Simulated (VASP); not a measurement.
A run of VASP 6.6.1 is set up as follows.

Contents of INCAR:

```
ALGO = Normal
EDIFF = 1E-6
ENCUT = 520
GGA = PE
ISIF = 2
ISMEAR = 0
LASPH = T
LCHARG = F
LREAL = F
LWAVE = F
NBANDS = 30
NELM = 60
PREC = Accurate
SIGMA = 0.1
```

KPOINTS

```
k-points
0
Gamma
  6 6 4
```

The input POSCAR:

```
MgCdF4
1.0
    4.9670469400      0.0000000000      0.0000000000
   -2.4835234700      4.3015888300      0.0000000000
    0.0000000000      0.0000000000      4.0712481300
Mg Cd F
1 1 4
Direct
    0.0000000000      0.0000000000      0.0000000000
    0.3333333300      0.6666666700      0.0000000000
    0.6666666700      0.3333333300      0.0000000000
    0.9995070100      0.4997535000      0.5000000000
    0.5002465000      0.4997535000      0.5000000000
    0.5002465000      0.0004929900      0.5000000000
```

Potentials or basis: VASP PAW PBE potentials, release 64 (Mg, Cd, F).

The run is started by

```sh
$ cat potpaw_PBE.64/Mg/POTCAR potpaw_PBE.64/Cd/POTCAR potpaw_PBE.64/F/POTCAR > POTCAR
$ mpirun -np 1 vasp_std > vasp.out
```

Question: What does it give for the largest force?

Answer: 0.798 eV/Å.

Question: Estimate the pressure.

Answer: -5.9 GPa.

Question: Estimate the band gap on the k mesh.

Answer: Zero (bands 21 and 22 overlap by 0.05 eV).

Forces in eV/Å, atoms in the order of the input:
```
Mg   0.000  0.000  0.000
Cd   0.000  0.000  0.000
F    0.000  0.000  0.000
F    0.691  0.399  0.000
F   -0.691  0.399  0.000
F    0.000 -0.798  0.000
```

Caveat: the k points lie up to 0.39 Å⁻¹ apart; semilocal functionals underestimate gaps, and a narrow one can read as zero.

Cost: the PBE single point behind this (6 atoms in its input) took 97 s (wall time) on one MPI rank of AMD EPYC (Zen 3). The host was shared, so the time is rough.
